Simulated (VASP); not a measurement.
# PtSe2 (C2/m) in VASP: notebook

Runs on PtSe2. Level: PBEsol. Tasks: single point.

All numbers are computed with VASP 6.6.1; they aren't measurements. Logs are shortened: lines on timing, memory, paths and dates and some standing lists are left out, and cuts for length are marked.

## Step 1: The cell of the first run

Symmetry: C2/m, No. 12, monoclinic system. The conventional cell has a = 6.547 Å, b = 3.724 Å, c = 5.062 Å, α = 90.00°, β = 90.00°, γ = 90.00°. Pt (site symmetry 2/m) has 6 Se at 2.50 to 2.52 Å within 3.3 Å. Within 3.4 Å of Se (site symmetry m) lie 3 Pt at 2.50 to 2.52 Å and 6 Se at 3.33 to 3.34 Å.

## Step 2: Single point, PBEsol (strain +0.0150 x Voigt [0, 1, 0, 0, 0, 0])

INCAR reads:

```
SYSTEM = PtSe2
PREC = Accurate
ENCUT = 520
EDIFF = 1E-6
ISMEAR = 0
SIGMA = 0.15
LREAL = .FALSE.
LASPH = .TRUE.
NELM = 60
ALGO = Normal
ISIF = 2
LWAVE = .FALSE.
LCHARG = .FALSE.
GGA = PS
NBANDS = 18
```

KPOINTS reads:

```
regular mesh
0
G
  12 12 10
  0 0 0
```

POSCAR reads:

```
PtSe2
1.0
    3.7240006046      0.0000000000      0.0000000000
   -1.8620003023      3.2734553142      0.0000000000
    0.0000000000      0.0000000000      5.0620000000
Pt Se
1 2
Direct
    0.0000000000      0.0000000000      0.0000000000
    0.3333333333      0.6666666667      0.2500000000
    0.6666666667      0.3333333333      0.7500000000
```

Potentials or basis: VASP PAW PBE potentials, release 64 (Pt, Se).

On the command line:

```console
$ cat potpaw_PBE.64/Pt/POTCAR potpaw_PBE.64/Se/POTCAR > POTCAR
$ mpirun -np 1 vasp_std > vasp.out
```

OUTCAR:

```text
SYSTEM = PtSe2
   PREC = Accurate
   ENCUT = 520
   EDIFF = 1E-6
   ISMEAR = 0
   LREAL = .FALSE.
   LASPH = .TRUE.
   NELM = 60
   ISIF = 2
   GGA = PS

 ion  position               nearest neighbor table
   1  0.000  0.000  0.000-   2 2.50   3 2.50   3 2.50   2 2.50   3 2.52   2 2.52
   2  0.333  0.667  0.250-   1 2.50   1 2.50   1 2.52
   3  0.667  0.333  0.750-   1 2.50   1 2.50   1 2.52

  LATTYP: Found a base centered orthorhombic cell.
 ALAT       =     3.7240006046
 B/A-ratio  =     1.7580315697
 C/A-ratio  =     1.3592908642

  Lattice vectors:

 A1 = (   1.8620003023,  -3.2734553142,   0.0000000000)
 A2 = (   1.8620003023,   3.2734553142,   0.0000000000)
 A3 = (   0.0000000000,   0.0000000000,   5.0620000000)

Analysis of symmetry for initial positions (statically):
=====================================================================
 Subroutine PRICEL returns:
 Original cell was already a primitive cell.

 Routine SETGRP: Setting up the symmetry group for a
 base centered orthorhombic supercell.

 Subroutine GETGRP returns: Found  4 space group operations
 (whereof  4 operations were pure point group operations)
 out of a pool of  8 trial point group operations.

The static configuration has the point symmetry C_2h.

Analysis of symmetry for dynamics (positions and initial velocities):
=====================================================================
 Subroutine PRICEL returns:
 Original cell was already a primitive cell.

 Routine SETGRP: Setting up the symmetry group for a
 base centered orthorhombic supercell.

 Subroutine GETGRP returns: Found  4 space group operations
 (whereof  4 operations were pure point group operations)
 out of a pool of  8 trial point group operations.

The dynamic configuration has the point symmetry C_2h.

 Subroutine INISYM returns: Found  4 space group operations
 (whereof  4 operations are pure point group operations),
 and found     1 'primitive' translations

----------------------------------------------------------------------------------------

                                     Primitive cell

  volume of cell :      61.7075

  direct lattice vectors                    reciprocal lattice vectors
     3.724000605  0.000000000  0.000000000     0.268528420  0.152743799  0.000000000
    -1.862000302  3.273455314  0.000000000     0.000000000  0.305487598  0.000000000
     0.000000000  0.000000000  5.062000000     0.000000000  0.000000000  0.197550375

[... 78 lines left out ...]
   ICHARG =      2    charge: 1-file 2-atom 10-const
   ISPIN  =      1    spin polarized calculation?
   LNONCOLLINEAR =      F non collinear calculations
   LSORBIT =      F    spin-orbit coupling
   LASPH  =      T    aspherical Exc in radial PAW
   ENCUT  =  520.0 eV  38.22 Ry    6.18 a.u.   6.92  7.00  9.41*2*pi/ulx,y,z
   NELM   =     60;   NELMIN=  2; NELMDL= -5     # of ELM steps
   EDIFF  = 0.1E-05   stopping-criterion for ELM
   LREAL  =      F    real-space projection
   EDIFFG = 0.1E-04   stopping-criterion for IOM
   NSW    =      0    number of steps for IOM
   IBRION =     -1    ionic relax: 0-MD 1-quasi-New 2-CG
   NFREE  =      0    steps in history (QN), initial steepest desc. (CG)
   ISIF   =      2    stress and relaxation
   ISYM   =      2    0-nonsym 1-usesym 2-fastsym
   POTIM  = 0.5000    time-step for ionic-motion
   TEBEG  =    0.0;   TEEND  =   0.0 temperature during run
   PSTRESS=    0.0 pullay stress
   NELECT =      22.0000    total number of electrons
   NUPDOWN=      -1.0000    fix difference up-down
   EMIN   =  10.00;   EMAX   =-10.00  energy-range for DOS
   EFERMI =   0.00;   METHOD = LEGACY
   ISMEAR =     0;   SIGMA  =   0.15  broadening in eV -4-tet -1-fermi 0-gaus
   EFERMI_NEDOS =   21; number of points for ismear=-14 and -15
   IALGO  =     38    algorithm
   IMIX   =      4    mixing-type and parameters
     AMIX     =   0.40;   BMIX     =  1.00
     AMIX_MAG =   1.60;   BMIX_MAG =  1.00
  volume/ion in A,a.u.               =      20.57       138.81
  Fermi-wavevector in a.u.,A,eV,Ry     =   1.160833  2.193656 18.334293  1.347533
  Thomas-Fermi vector in A             =   2.297411
   LORBIT       =      0    0 simple, 1 ext, 2 COOP (PROOUT), +10 PAW based schemes
   GGA     = PS    functional components
   LHFCALC =     F    Hartree Fock is set to
   AEXX    =    0.0000 exact exchange contribution
   IVDW    =     0    specifies the selected vdW correction
   LEPSILON=     F    determine dielectric tensor
   LRPA    =     F    only Hartree local field effects (RPA)
 non-spin polarized calculation
 Gauss-broadening in eV      SIGMA  =   0.15
  energy-cutoff  :      520.00
  volume of cell :       61.71
 maximum number of plane-waves:      1679
   NGX = 13   NGY = 13   NGZ = 19

 number of electron      21.9999998 magnetization

 Free energy of the ion-electron system (eV)
  ---------------------------------------------------
  ext. energy  EPLUGINS =         0.00000000
  ---------------------------------------------------
  free energy    TOTEN  =       -15.89468708 eV

  energy without entropy =      -15.88706260  energy(sigma->0) =      -15.89087484

 E-fermi :   6.1755     XC(G=0): -10.7357

 val. band max:        6.1707451577   @ k =   0.0833   0.2500   0.3000
 cond. band min:       6.1874151635   @ k =  -0.3333   0.0000   0.3000
 fundamental gap:      0.0166700057
 Fermi energy:         6.1754632123

 k-point     1 :       0.0000    0.0000    0.0000
  band No.  band energies     occupation
      1      -9.4103      2.00000
      2      -6.6263      2.00000
      3      -0.8886      2.00000
      4      -0.2056      2.00000
      5      -0.1913      2.00000
      6       2.2346      2.00000
[... 481 lines left out ...]
      5       0.9356      2.00000
      6       1.3227      2.00000
[... 10 lines left out ...]
     17      15.3475      0.00000
     18      15.9719      0.00000

 [... further k-points ...]
[... 5 lines left out ...]
  --------------------------------------------------------------------------------------
  -------------------------------------------------------------------------------------
  Total        0.4716843     -0.3496615     -0.0902161      0.0000000     -0.2470186      0.0000000
  in kB       12.2468316     -9.0786242     -2.3423746      0.0000000     -6.4136018      0.0000000
  external PRESSURE =       0.2752776 kB  Pullay stress =       0.0000000 kB

 VOLUME and BASIS-vectors are now :
 -----------------------------------------------------------------------------
  energy-cutoff  :      520.00
  volume of cell :       61.71
      direct lattice vectors                 reciprocal lattice vectors
     3.724000605  0.000000000  0.000000000     0.268528420  0.152743799  0.000000000
    -1.862000302  3.273455314  0.000000000     0.000000000  0.305487598  0.000000000
     0.000000000  0.000000000  5.062000000     0.000000000  0.000000000  0.197550375

 POSITION                                       TOTAL-FORCE (eV/Angst)
 -----------------------------------------------------------------------------------
      0.00000      0.00000      0.00000         0.000000      0.000000      0.000000
     -0.00000      2.18230      1.26550         0.000000     -0.069438      0.157496
      1.86200      1.09115      3.79650        -0.000000      0.069438     -0.157496
 -----------------------------------------------------------------------------------
    total drift:                               -0.000000     -0.000000     -0.000000

  FREE ENERGIE OF THE ION-ELECTRON SYSTEM (eV)
  ---------------------------------------------------
  free  energy   TOTEN  =       -15.8946870835 eV

  energy  without entropy=      -15.8870626002  energy(sigma->0) =      -15.89087484
```

OSZICAR:

```text
N       E                     dE             d eps       ncg     rms          rms(c)
DAV:   1     0.108130442146E+03    0.10813E+03   -0.10036E+04 14504   0.107E+03
DAV:   2    -0.116149556691E+02   -0.11975E+03   -0.11580E+03 17622   0.210E+02
DAV:   3    -0.167213847960E+02   -0.51064E+01   -0.50533E+01 17214   0.431E+01
DAV:   4    -0.167614542171E+02   -0.40069E-01   -0.40050E-01 17862   0.416E+00
DAV:   5    -0.167618628103E+02   -0.40859E-03   -0.40858E-03 17266   0.410E-01    0.128E+01
DAV:   6    -0.161503994441E+02    0.61146E+00   -0.45271E+00 14784   0.191E+01    0.773E+00
DAV:   7    -0.159225310443E+02    0.22787E+00   -0.86607E-01 14620   0.914E+00    0.381E+00
DAV:   8    -0.158974362396E+02    0.25095E-01   -0.56478E-02 15720   0.162E+00    0.821E-01
DAV:   9    -0.158946405742E+02    0.27957E-02   -0.67590E-03 15808   0.768E-01    0.195E-01
DAV:  10    -0.158946915729E+02   -0.50999E-04   -0.10600E-03 16152   0.203E-01    0.381E-02
DAV:  11    -0.158946872643E+02    0.43086E-05   -0.52287E-05 18020   0.642E-02    0.223E-02
DAV:  12    -0.158946870835E+02    0.18086E-06   -0.50301E-06 15728   0.159E-02
   1 F= -.15894687E+02 E0= -.15890875E+02  d E =-.762448E-02
```

It took 4 min on 1 thread of Intel Xeon Platinum 8488C (Sapphire Rapids), shared host; peak memory 0.53 GiB.

Results:

```
Free energy            : -15.8947 eV
Pressure               : 0.0 GPa
Largest force          : 0.172 eV/Å
Band gap on the k mesh : zero (bands 11 and 12 overlap by 0.47 eV)
```

Forces on the atoms (eV/Å):
```
Pt   0.000  0.000  0.000
Se   0.000 -0.069  0.157
Se   0.000  0.069 -0.157
```

Stress tensor (GPa, compression positive):
```
 1.22  0.00  0.00
 0.00 -0.91 -0.64
 0.00 -0.64 -0.23
```

Caveat: the cell differs from its parent crystal (strain +0.0150 x Voigt [0, 1, 0, 0, 0, 0]); the PAW data sets were made with another functional, which shifts forces and pressure a little; spin-orbit coupling is left out, which moves the levels of the heavy elements.

## Step 3: Single point, PBEsol (strain +0.0300 x Voigt [0, 1, 0, 0, 0, 0])

INCAR reads:

```
PREC = Accurate
ENCUT = 520
EDIFF = 1E-6
ISMEAR = 0
SIGMA = 0.15
LREAL = False
LASPH = True
NELM = 100
ALGO = Normal
ISIF = 2
LWAVE = False
LCHARG = False
GGA = PS
NBANDS = 18
```

KPOINTS reads:

```
regular mesh
0
Gamma
  12 12 10
```

POSCAR, as its differences from that of step 2:

```diff
@@ -3,3 +3,3 @@
     3.7240006046      0.0000000000      0.0000000000
-   -1.8620003023      3.2734553142      0.0000000000
+   -1.8620003023      3.3218315011      0.0000000000
     0.0000000000      0.0000000000      5.0620000000
```

Potentials or basis: VASP PAW PBE potentials, release 64 (Pt, Se).

On the command line:

```console
$ cat potpaw_PBE.64/Pt/POTCAR potpaw_PBE.64/Se/POTCAR > POTCAR
$ mpirun -np 1 vasp_std > vasp.out
```

Wall time 3.4 min (1 thread of Intel Xeon Platinum 8488C (Sapphire Rapids), shared host); peak memory 0.54 GiB.

The run converged. Its results:

* Free energy: -15.8801 eV
* Pressure: -2.0 GPa
* Largest force: 0.117 eV/Å
* Band gap on the k mesh: zero (bands 11 and 12 overlap by 0.52 eV)

Forces in eV/Å, atoms in the order of the input:
```
Pt   0.000  0.000  0.000
Se   0.000 -0.116  0.006
Se   0.000  0.116 -0.006
```

Stress tensor (GPa, compression positive):
```
-0.19  0.00  0.00
 0.00 -4.19 -1.10
 0.00 -1.10 -1.49
```

Levels at points of the mesh, in eV from the Fermi level:
```csv
k point,band 8,band 9,band 10,band 11,band 12,band 13,band 14,band 15
"(0.00, 0.00, 0.00)",-2.42,-1.10,-0.96,0.46,1.35,1.45,3.53,3.88
"(0.50, 0.00, 0.00)",-3.46,-3.37,-3.26,-2.86,0.66,2.27,4.56,5.70
"(0.00, 0.50, 0.00)",-3.33,-3.30,-3.28,-2.88,0.56,2.37,4.83,6.01
"(0.00, 0.00, 0.50)",-2.83,-1.69,-1.53,-1.40,2.18,2.28,4.74,6.06
"(0.50, 0.00, 0.50)",-3.33,-3.04,-2.84,-1.28,0.91,1.42,4.48,4.74
"(0.00, 0.50, 0.50)",-3.35,-3.15,-2.61,-1.22,1.05,1.36,4.56,4.84
```

Caveat: the cell differs from its parent crystal (strain +0.0300 x Voigt [0, 1, 0, 0, 0, 0]); the PAW data sets were made with another functional, which shifts forces and pressure a little; spin-orbit coupling is left out, which moves the levels of the heavy elements.

## Step 4: Single point, PBEsol (strain +0.0450 x Voigt [0, 1, 0, 0, 0, 0])

INCAR reads:

```
SYSTEM = PtSe2
ALGO = Normal ; EDIFF = 1E-6
ENCUT = 520 ; GGA = PS
ISIF = 2 ; ISMEAR = 0
LASPH = .TRUE. ; LCHARG = .FALSE.
LREAL = .FALSE. ; LWAVE = .FALSE.
NBANDS = 18 ; NELM = 60
PREC = Accurate ; SIGMA = 0.15
```

KPOINTS reads:

```
k-points
0
G
  12 12 10
  0 0 0
```

POSCAR, as its differences from that of step 3:

```diff
@@ -3,3 +3,3 @@
     3.7240006046      0.0000000000      0.0000000000
-   -1.8620003023      3.3218315011      0.0000000000
+   -1.8620003023      3.3702076880      0.0000000000
     0.0000000000      0.0000000000      5.0620000000
```

On the command line:

```console
$ cat potpaw_PBE.64/Pt/POTCAR potpaw_PBE.64/Se/POTCAR > POTCAR
$ mpirun -np 1 vasp_std > vasp.out
```

Wall time 3.8 min (1 thread of Intel Xeon Platinum 8488C (Sapphire Rapids), shared host); peak memory 0.54 GiB.

The run converged. Its results:

* Free energy: -15.8479 eV
* Pressure: -3.7 GPa
* Largest force: 0.194 eV/Å
* Band gap on the k mesh: zero (bands 11 and 12 overlap by 0.57 eV)

Forces in eV/Å, atoms in the order of the input:
```
Pt   0.000  0.000  0.000
Se   0.000 -0.144 -0.130
Se   0.000  0.144  0.130
```

Stress tensor (GPa, compression positive):
```
-1.49  0.00  0.00
 0.00 -7.12 -1.41
 0.00 -1.41 -2.59
```

Levels at points of the mesh, in eV from the Fermi level:
```
           k point  band 7  band 8  band 9  band 10  band 11  band 12  band 13  band 14  band 15  band 16
(0.00, 0.00, 0.00)   -3.63   -2.34   -1.11    -0.91     0.49     1.29     1.44     3.55     3.78     6.87
(0.50, 0.00, 0.00)   -3.55   -3.34   -3.31    -3.17    -2.79     0.67     2.23     4.48     5.68     7.02
(0.00, 0.50, 0.00)   -3.53   -3.25   -3.21    -3.17    -2.82     0.53     2.37     4.89     6.14     7.18
(0.00, 0.00, 0.50)   -3.66   -2.76   -1.67    -1.53    -1.34     2.10     2.26     4.75     5.96     6.35
(0.50, 0.00, 0.50)   -3.31   -3.22   -2.94    -2.82    -1.23     0.88     1.38     4.47     4.78     7.42
(0.00, 0.50, 0.50)   -3.26   -3.25   -3.11    -2.48    -1.15     1.08     1.29     4.58     4.92     7.33
```

Caveat: the cell differs from its parent crystal (strain +0.0450 x Voigt [0, 1, 0, 0, 0, 0]); the stress differs along the axes, from -7 to -1 GPa; the PAW data sets were made with another functional, which shifts forces and pressure a little; spin-orbit coupling is left out, which moves the levels of the heavy elements.

## Step 5: Single point, PBEsol (strain -0.0450 x Voigt [0, 1, 0, 0, 0, 0])

INCAR reads:

```
PREC = Accurate
ENCUT = 520
EDIFF = 1E-7
ISMEAR = 0
SIGMA = 0.15
LREAL = False
LASPH = True
NELM = 60
ALGO = Fast
ISIF = 2
LWAVE = False
LCHARG = True
GGA = PS
LELF = True
LVHAR = True
NBANDS = 18
```

KPOINTS reads:

```
Automatic mesh
0
Gamma
  12 12 10
```

POSCAR, as its differences from that of step 4:

```diff
@@ -3,3 +3,3 @@
     3.7240006046      0.0000000000      0.0000000000
-   -1.8620003023      3.3702076880      0.0000000000
+   -1.8620003023      3.0799505666      0.0000000000
     0.0000000000      0.0000000000      5.0620000000
```

On the command line:

```console
$ cat potpaw_PBE.64/Pt/POTCAR potpaw_PBE.64/Se/POTCAR > POTCAR
$ mpirun -np 1 vasp_std > vasp.out
```

Wall time 10 min (1 thread of Oxide Virtual Turin-like, shared host); peak memory 0.47 GiB.

It converged, with:

```yaml
Free_energy: -15.7317 eV
Pressure: 10.4 GPa
Largest_force: 1.023 eV/Å
Band_gap_on_the_k_mesh: zero (bands 11 and 12 overlap by 0.47 eV)
```

Forces in eV/Å, atoms in the order of the input:
```
Pt   0.000  0.000  0.000
Se   0.000  0.372  0.953
Se   0.000 -0.372 -0.953
```

Stress tensor (GPa, compression positive):
```
 8.13  0.00  0.00
 0.00 16.39  3.32
 0.00  3.32  6.76
```

Levels at points of the mesh, in eV from the Fermi level:
```tsv
k point	band 7	band 8	band 9	band 10	band 11	band 12	band 13	band 14	band 15	band 16
(0.00, 0.00, 0.00)	-4.23	-2.79	-1.16	-0.94	0.37	1.54	1.68	3.51	4.53	6.90
(0.50, 0.00, 0.00)	-4.09	-3.75	-3.54	-3.49	-3.10	0.63	2.59	5.07	5.87	7.03
(0.00, 0.50, 0.00)	-3.95	-3.88	-3.70	-3.66	-3.05	0.83	2.41	4.61	5.33	6.83
(0.00, 0.00, 0.50)	-4.25	-3.23	-1.70	-1.59	-1.36	2.42	2.56	4.65	6.48	6.59
(0.50, 0.00, 0.50)	-3.82	-3.71	-3.43	-2.81	-1.49	1.13	1.76	4.57	4.62	6.79
(0.00, 0.50, 0.50)	-3.80	-3.71	-3.28	-3.24	-1.58	0.93	1.79	4.39	4.50	6.91
```

Caveat: the cell differs from its parent crystal (strain -0.0450 x Voigt [0, 1, 0, 0, 0, 0]); the stress differs along the axes, from 7 to 16 GPa; the PAW data sets were made with another functional, which shifts forces and pressure a little; spin-orbit coupling is left out, which moves the levels of the heavy elements.

(Continued in part 2 of 2.)
